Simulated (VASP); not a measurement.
Write the native input for VASP 6.6.1 that does the following.

| Quantity | Value |
| --- | --- |
| Task | single point |
| Functional | PBE |
| Potentials or basis | VASP PAW PBE potentials, release 64 (Se) |
| Cutoff | 400 eV |
| k mesh | 16 × 16 × 15 |
| Occupations | fermi-dirac, width 0.1 eV |
| Spin | no spin polarisation |
| Dipole correction | no |
| k mesh for the DOS | 24 × 24 × 23 |
| Occupations for the DOS | tetrahedron |
| Further INCAR settings | ALGO = Normal; EDIFF = 1e-06; NBANDS = 9 |

Se:

```
Se
1.0
     2.63328    0.00000    0.00000
    -1.31664    2.28049    0.00000
     0.00000    0.00000    2.40869
Se
1
Direct
  0.00000 0.00000 0.00000
```

This isn't the form of Se at room conditions, which is trigonal, of chains.

One way to write it, as run:

POSCAR

```
Se
1.0
    2.6332847195      0.0000000000      0.0000000000
   -1.3166423597      2.2804914625      0.0000000000
    0.0000000000      0.0000000000      2.4086941848
Se
1
Direct
    0.0000000000      0.0000000000      0.0000000000
```

INCAR.step1

```
ALGO     = Normal         # electronic algorithm
EDIFF    = 1E-6           # SCF threshold, eV
ENCUT    = 400            # plane-wave cutoff, eV
GGA      = PE             # functional
GGA_COMPAT= F            
ISIF     = 2              # what is computed and relaxed
ISMEAR   = -1             # smearing method
LASPH    = T              # aspherical terms in the spheres
LCHARG   = T              # write CHGCAR
LORBIT   = 11             # projections on sites
LREAL    = F              # projectors in reciprocal space
LWAVE    = F              # write WAVECAR
NBANDS   = 9              # bands
NEDOS    = 2001           # points of the DOS
NELM     = 120            # most SCF steps
PREC     = Accurate       # precision mode
SIGMA    = 0.1            # smearing width, eV
```

KPOINTS.step1

```
k-points
0
Gamma
  16 16 15
```

INCAR.step2

```
ALGO     = Normal         # electronic algorithm
EDIFF    = 1E-6           # SCF threshold, eV
ENCUT    = 400            # plane-wave cutoff, eV
GGA      = PE             # functional
GGA_COMPAT= F            
ICHARG   = 11             # starting density
ISIF     = 2              # what is computed and relaxed
ISMEAR   = -5             # smearing method
LASPH    = T              # aspherical terms in the spheres
LCHARG   = F              # write CHGCAR
LORBIT   = 11             # projections on sites
LREAL    = F              # projectors in reciprocal space
LWAVE    = F              # write WAVECAR
NBANDS   = 9              # bands
NEDOS    = 1001           # points of the DOS
NELM     = 120            # most SCF steps
PREC     = Accurate       # precision mode
SIGMA    = 0.1            # smearing width, eV
```

KPOINTS.step2

```
k-points
0
Gamma
  24 24 23
```

Potentials or basis: VASP PAW PBE potentials, release 64 (Se).

Command:

```bash
$ cat potpaw_PBE.64/Se/POTCAR > POTCAR
$ cp INCAR.step1 INCAR
$ cp KPOINTS.step1 KPOINTS
$ mpirun -np 1 vasp_std > vasp.out
$ cp INCAR.step2 INCAR
$ cp KPOINTS.step2 KPOINTS
$ mpirun -np 1 vasp_std > vasp.out
```

Results of the run:

| Item | Value |
| --- | --- |
| Valence electrons inside the program's atomic spheres | Se 3.96 |

It took 54 s on 1 thread of Intel Xeon 8481C, on a shared host, peak memory 0.19 GiB.
